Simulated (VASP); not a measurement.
# SeS in VASP: single point with r2SCAN

Aim: the single point of SeS with r2SCAN.

All numbers are computed with VASP 6.6.1; they aren't measurements. Logs are shortened: lines on timing, memory, paths and dates and some standing lists are left out, and cuts for length are marked.

## Step 1: The cell of the first run

The cell holds a sublattice, 2 atoms: a = 3.760 Å, b = 3.760 Å, c = 6.364 Å, α = 90.00°, β = 90.00°, γ = 120.00°.

## Step 2: Single point, r2SCAN

File POSCAR:

```
SeS
1.0
    3.7602027100      0.0000000000      0.0000000000
   -1.8801013550      3.2564310702      0.0000000000
    0.0000000000      0.0000000000      6.3640250100
Se S
1 1
Direct
    0.0000000000      0.0000000000      0.7577104000
    0.6666666700      0.3333333300      0.2346445400
```

File INCAR.step1:

```
  PREC = Accurate
  ENCUT = 440
  ISMEAR = 0
  SIGMA = 0.1
  LREAL = False
  LASPH = True
  NELM = 120
  NBANDS = 13
  GGA = PE
  ALGO = Normal
  EDIFF = 1E-5
  LWAVE = True
  LCHARG = False
  GGA_COMPAT = False
```

File INCAR.step2:

```
  PREC = Accurate
  ENCUT = 440
  EDIFF = 1E-6
  ISMEAR = 0
  SIGMA = 0.1
  LREAL = False
  LASPH = True
  NELM = 120
  ALGO = Normal
  ISIF = 2
  LWAVE = False
  LCHARG = False
  METAGGA = R2SCAN
  LMIXTAU = True
  NBANDS = 13
  ISTART = 1
  GGA_COMPAT = False
```

File KPOINTS:

```
Automatic mesh
0
Gamma
  9 9 6
```

Potentials or basis: VASP PAW PBE potentials, release 64 (Se, S).

Started as:

```
$ cat potpaw_PBE.64/Se/POTCAR potpaw_PBE.64/S/POTCAR > POTCAR
$ cp INCAR.step1 INCAR
$ mpirun -np 1 vasp_std > vasp.out
$ cp INCAR.step2 INCAR
$ mpirun -np 1 vasp_std > vasp.out
```

OUTCAR:

```text
PREC = Accurate
   ENCUT = 440
   EDIFF = 1E-6
   ISMEAR = 0
   LREAL = False
   LASPH = True
   NELM = 120
   ISIF = 2
   METAGGA = R2SCAN
   ISTART = 1

 ion  position               nearest neighbor table
   1  0.000  0.000  0.758-
   2  0.667  0.333  0.235-

  LATTYP: Found a hexagonal cell.
 ALAT       =     3.7602027100
 C/A-ratio  =     1.6924685983

  Lattice vectors:

 A1 = (   3.7602027100,   0.0000000000,   0.0000000000)
 A2 = (  -1.8801013550,   3.2564310702,   0.0000000000)
 A3 = (   0.0000000000,   0.0000000000,   6.3640250100)

Analysis of symmetry for initial positions (statically):
=====================================================================
 Subroutine PRICEL returns:
 Original cell was already a primitive cell.

 Routine SETGRP: Setting up the symmetry group for a
 hexagonal supercell.

 Subroutine GETGRP returns: Found  6 space group operations
 (whereof  6 operations were pure point group operations)
 out of a pool of 24 trial point group operations.

The static configuration has the point symmetry C_3v.

Analysis of symmetry for dynamics (positions and initial velocities):
=====================================================================
 Subroutine PRICEL returns:
 Original cell was already a primitive cell.

 Routine SETGRP: Setting up the symmetry group for a
 hexagonal supercell.

 Subroutine GETGRP returns: Found  6 space group operations
 (whereof  6 operations were pure point group operations)
 out of a pool of 24 trial point group operations.

The dynamic configuration has the point symmetry C_3v.

 Subroutine INISYM returns: Found  6 space group operations
 (whereof  6 operations are pure point group operations),
 and found     1 'primitive' translations

----------------------------------------------------------------------------------------

                                     Primitive cell

  volume of cell :      77.9265

  direct lattice vectors                    reciprocal lattice vectors
     3.760202710  0.000000000  0.000000000     0.265943109  0.153542326  0.000000000
    -1.880101355  3.256431070  0.000000000     0.000000000  0.307084651  0.000000000
     0.000000000  0.000000000  6.364025010     0.000000000  0.000000000  0.157133261

  length of vectors
     3.760202710  3.760202710  6.364025010     0.307084651  0.307084651  0.157133261

  position of ions in fractional coordinates (direct lattice)
     0.000000000  0.000000000  0.757710400
     0.666666670  0.333333330  0.234644540

  ion indices of the primitive-cell ions
   primitive index   ion index
                 1           1
                 2           2

----------------------------------------------------------------------------------------

 KPOINTS: Automatic mesh

Automatic generation of k-mesh.
 Grid dimensions read from file:
 generate k-points for:    9    9    6

 Generating k-lattice:

  Cartesian coordinates                     Fractional coordinates (reciprocal lattice)
     0.029549234  0.017060258  0.000000000     0.111111111  0.000000000  0.000000000
     0.000000000  0.034120517  0.000000000     0.000000000  0.111111111  0.000000000
     0.000000000  0.000000000  0.026188877     0.000000000  0.000000000  0.166666667

  Length of vectors
     0.034120517  0.034120517  0.026188877

  Shift w.r.t. Gamma in fractional coordinates (k-lattice)
     0.000000000  0.000000000  0.000000000

 Subroutine IBZKPT returns following result:
 ===========================================

 Found     62 irreducible k-points:

 Following reciprocal coordinates:
            Coordinates               Weight
  0.000000  0.000000  0.000000      1.000000
  0.111111  0.000000  0.000000      6.000000
  0.222222 -0.000000  0.000000      6.000000
  0.333333  0.000000  0.000000      6.000000
  0.444444 -0.000000  0.000000      6.000000
  0.111111  0.111111  0.000000      6.000000
[... 16 lines left out ...]
  0.222222  0.111111  0.166667     12.000000
 -0.111111  0.333333  0.166667     12.000000
 [... further k-points ...]
   k-points           NKPTS =     62   k-points in BZ     NKDIM =     62   number of bands    NBANDS=     13
   number of dos      NEDOS =    301   number of ions     NIONS =      2
   total plane-waves  NPLWV =  37632
   dimension x,y,z NGX =    28 NGY =   28 NGZ =   48
   dimension x,y,z NGXF=    56 NGYF=   56 NGZF=   96
   ions per type =               1   1
   NGX,Y,Z   is equivalent  to a cutoff of  12.38, 12.38, 12.54 a.u.
   NGXF,Y,Z  is equivalent  to a cutoff of  24.76, 24.76, 25.08 a.u.
 SYSTEM =  unknown system
   PREC   = accura    normal or accurate (medium, high low for compatibility)
   ISTART =      1    job   : 0-new  1-cont  2-samecut
   ICHARG =      0    charge: 1-file 2-atom 10-const
   ISPIN  =      1    spin polarized calculation?
   LNONCOLLINEAR =      F non collinear calculations
   LSORBIT =      F    spin-orbit coupling
   LASPH  =      T    aspherical Exc in radial PAW
   ENCUT  =  440.0 eV  32.34 Ry    5.69 a.u.   6.43  6.43 10.88*2*pi/ulx,y,z
   NELM   =    120;   NELMIN=  2; NELMDL=  0     # of ELM steps
   EDIFF  = 0.1E-05   stopping-criterion for ELM
   LREAL  =      F    real-space projection
   EDIFFG = 0.1E-04   stopping-criterion for IOM
   NSW    =      0    number of steps for IOM
   IBRION =     -1    ionic relax: 0-MD 1-quasi-New 2-CG
   NFREE  =      0    steps in history (QN), initial steepest desc. (CG)
   ISIF   =      2    stress and relaxation
   ISYM   =      2    0-nonsym 1-usesym 2-fastsym
   POTIM  = 0.5000    time-step for ionic-motion
   TEBEG  =    0.0;   TEEND  =   0.0 temperature during run
   PSTRESS=    0.0 pullay stress
   NELECT =      12.0000    total number of electrons
   NUPDOWN=      -1.0000    fix difference up-down
   EMIN   =  10.00;   EMAX   =-10.00  energy-range for DOS
   EFERMI =   0.00;   METHOD = LEGACY
   ISMEAR =     0;   SIGMA  =   0.10  broadening in eV -4-tet -1-fermi 0-gaus
   EFERMI_NEDOS =   21; number of points for ismear=-14 and -15
   IALGO  =     38    algorithm
   IMIX   =      4    mixing-type and parameters
     AMIX     =   0.40;   BMIX     =  1.00
     AMIX_MAG =   1.60;   BMIX_MAG =  1.00
  volume/ion in A,a.u.               =      38.96       262.94
  Fermi-wavevector in a.u.,A,eV,Ry     =   0.877486  1.658208 10.476239  0.769982
  Thomas-Fermi vector in A             =   1.997441
   LORBIT       =      0    0 simple, 1 ext, 2 COOP (PROOUT), +10 PAW based schemes
   METAGGA = R2SCAN    functional components
   LHFCALC =     F    Hartree Fock is set to
   AEXX    =    0.0000 exact exchange contribution
   IVDW    =     0    specifies the selected vdW correction
   LEPSILON=     F    determine dielectric tensor
   LRPA    =     F    only Hartree local field effects (RPA)
 non-spin polarized calculation
 Gauss-broadening in eV      SIGMA  =   0.10
  energy-cutoff  :      440.00
  volume of cell :       77.93
 maximum number of plane-waves:      1649
 NGX is ok and might be reduce to    28

 number of electron      11.9999999 magnetization

 Free energy of the ion-electron system (eV)
  ---------------------------------------------------
  ext. energy  EPLUGINS =         0.00000000
  ---------------------------------------------------
  free energy    TOTEN  =       -17.41025891 eV

  energy without entropy =      -17.38214955  energy(sigma->0) =      -17.39620423

 E-fermi :  -1.2805     XC(G=0):  -7.8007

 val. band max:       -1.2883037872   @ k =   0.4444  -0.0000   0.0000
 cond. band min:      -1.2671315057   @ k =   0.3333   0.2222   0.1667
 fundamental gap:      0.0211722815
 Fermi energy:        -1.2804800589

 k-point     1 :       0.0000    0.0000    0.0000
  band No.  band energies     occupation
      1     -13.8600      2.00000
      2     -12.8715      2.00000
      3      -3.7094      2.00000
      4      -0.8264      0.00000
      5      -0.8264      0.00000
      6      -0.6349      0.00000
      7      -0.3906      0.00000
      8      -0.3906      0.00000
      9       5.7726      0.00000
     10       7.1490      0.00000
     11      10.1462      0.00000
     12      10.5838      0.00000
     13      10.5838      0.00000

 k-point     2 :       0.1111    0.0000    0.0000
  band No.  band energies     occupation
      1     -13.7910      2.00000
      2     -12.8289      2.00000
      3      -3.6013      2.00000
      4      -1.2040      0.27972
      5      -0.9238      0.00000
      6      -0.8321      0.00000
      7      -0.6520      0.00000
      8      -0.4479      0.00000
      9       6.2350      0.00000
     10       7.6081      0.00000
     11       9.6382      0.00000
     12      10.6150      0.00000
     13      10.8417      0.00000

 k-point     3 :       0.2222   -0.0000    0.0000
  band No.  band energies     occupation
      1     -13.6050      2.00000
      2     -12.7202      2.00000
      3      -3.2943      2.00000
      4      -2.0933      2.00000
      5      -1.6687      2.00000
      6      -1.1503      0.06567
      7      -0.7616      0.00000
      8      -0.5930      0.00000
      9       7.0895      0.00000
     10       7.9160      0.00000
     11       9.1270      0.00000
     12       9.6022      0.00000
     13      10.2068      0.00000

 k-point     4 :       0.3333    0.0000    0.0000
  band No.  band energies     occupation
      1     -13.3689      2.00000
      2     -12.5979      2.00000
      3      -3.0159      2.00000
      4      -2.8444      2.00000
      5      -2.3985      2.00000
      6      -1.3820      1.84887
      7      -0.9882      0.00004
      8      -0.7537      0.00000
      9       7.1424      0.00000
     10       7.6496      0.00000
     11       8.0080      0.00000
     12       9.9517      0.00000
     13      10.6965      0.00000

 k-point     5 :       0.4444   -0.0000    0.0000
  band No.  band energies     occupation
      1     -13.1950      2.00000
      2     -12.5224      2.00000
      3      -3.5467      2.00000
      4      -2.8890      2.00000
      5      -2.3540      2.00000
      6      -1.5217      1.99935
      7      -1.2883      1.08810
      8      -0.8552      0.00000
      9       6.7754      0.00000
     10       7.1657      0.00000
     11       7.8055      0.00000
     12      10.3981      0.00000
     13      10.5000      0.00000
[... 257 lines left out ...]
 k-point    22 :       0.1111    0.1111    0.1667
  band No.  band energies     occupation
      1     -13.6447      2.00000
      2     -12.7794      2.00000
      3      -3.2714      2.00000
      4      -1.7198      2.00000
      5      -1.6043      2.00000
      6      -1.0610      0.00191
      7      -0.7825      0.00000
      8      -0.6530      0.00000
      9       7.0728      0.00000
     10       8.3520      0.00000
     11       9.0358      0.00000
     12       9.3876      0.00000
     13      10.2670      0.00000

 k-point    23 :       0.2222    0.1111    0.1667
  band No.  band energies     occupation
      1     -13.4365      2.00000
      2     -12.6553      2.00000
      3      -3.0239      2.00000
      4      -2.5541      2.00000
      5      -2.1159      2.00000
      6      -1.3914      1.88336
      7      -0.9513      0.00000
      8      -0.8693      0.00000
      9       7.3813      0.00000
     10       8.1311      0.00000
     11       8.6824      0.00000
     12       9.4432      0.00000
     13      10.1180      0.00000

 k-point    24 :      -0.1111    0.3333    0.1667
  band No.  band energies     occupation
      1     -13.4364      2.00000
      2     -12.6554      2.00000
      3      -3.0395      2.00000
      4      -2.4461      2.00000
      5      -2.2323      2.00000
      6      -1.3638      1.76153
      7      -0.9852      0.00003
      8      -0.8420      0.00000
      9       7.6077      0.00000
     10       8.1719      0.00000
     11       8.3478      0.00000
     12       9.4567      0.00000
     13       9.9343      0.00000

 [... further k-points ...]

------------------------ aborting loop because EDIFF is reached ----------------------------------------

  FORCE on cell =-STRESS in cart. coord.  units (eV):
  Direction    XX          YY          ZZ          XY          YZ          ZX
  --------------------------------------------------------------------------------------
  -------------------------------------------------------------------------------------
  Total       -4.5503295     -4.5503295     -4.4794692      0.0000000      0.0000000     -0.0000000
  in kB      -93.5553021    -93.5553021    -92.0984058      0.0000000      0.0000000     -0.0000000
  external PRESSURE =     -93.0696700 kB  Pullay stress =       0.0000000 kB

 VOLUME and BASIS-vectors are now :
 -----------------------------------------------------------------------------
  energy-cutoff  :      440.00
  volume of cell :       77.93
      direct lattice vectors                 reciprocal lattice vectors
     3.760202710  0.000000000  0.000000000     0.265943109  0.153542326  0.000000000
    -1.880101355  3.256431070  0.000000000     0.000000000  0.307084651  0.000000000
     0.000000000  0.000000000  6.364025010     0.000000000  0.000000000  0.157133261

 POSITION                                       TOTAL-FORCE (eV/Angst)
 -----------------------------------------------------------------------------------
      0.00000      0.00000      4.82209        -0.000000      0.000000      0.353637
      1.88010      1.08548      1.49328         0.000000      0.000000     -0.353637
 -----------------------------------------------------------------------------------
    total drift:                               -0.000011      0.000006      0.000016

  FREE ENERGIE OF THE ION-ELECTRON SYSTEM (eV)
  ---------------------------------------------------
  free  energy   TOTEN  =       -17.4102589110 eV

  energy  without entropy=      -17.3821495470  energy(sigma->0) =      -17.39620423
```

Run time: 3.8 min. Hardware: 1 thread of Intel Xeon 8481C, shared host; peak memory 0.22 GiB.

Results:

```yaml
Free_energy: -17.4103 eV
Pressure: -9.3 GPa
Largest_force: 0.354 eV/Å
Band_gap_on_the_k_mesh: zero (bands 6 and 7 overlap by 1.14 eV)
```

Forces on the atoms (eV/Å):
```
Se   0.000  0.000  0.354
S    0.000  0.000 -0.354
```

Caveat: the PAW data sets were made with another functional, which shifts forces and pressure a little.

The gap in the log of VASP goes by the Fermi energy; the results here count the filled bands.